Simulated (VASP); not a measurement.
# SrTe: single point with PBE

Crystal: SrTe.

```xyz
2
Lattice="0.0000 3.7314 3.7314 3.7314 0.0000 3.7314 3.7314 3.7314 0.0000" Properties=species:S:1:pos:R:3 pbc="T T T"
Sr    0.0000    0.0000    0.0000
Te    1.8657    1.8657    1.8657
```

- Program: VASP 6.6.1
- Task: single point
- Functional: PBE
- Potentials or basis: VASP PAW PBE potentials, release 64 (Sr_sv, Te)
- Cutoff: 500 eV
- k mesh: 6 × 6 × 6
- Occupations: gaussian, width 0.02 eV
- Spin: no spin polarisation

The pressure is 0.1 GPa. The band gap on the k mesh is 2.76 eV (least direct gap 2.90 eV).

Levels at points of the mesh, in eV from the valence-band top:
```csv
k point,band 6,band 7,band 8,band 9,band 10,band 11
"(0.00, 0.00, 0.00)",-0.14,-0.14,-0.14,2.76,4.85,4.85
"(0.50, 0.00, 0.00)",-0.96,-0.05,-0.05,4.33,4.92,4.92
"(0.50, 0.50, 0.00)",-1.07,0.00,0.00,3.15,4.22,5.65
```

It took 48 s on 1 thread of Intel Xeon 8259CL, with other jobs on the host, peak memory 0.25 GiB.

Caveat: spin-orbit coupling is left out, which moves the levels of the heavy elements. A k mesh can miss the band edges.
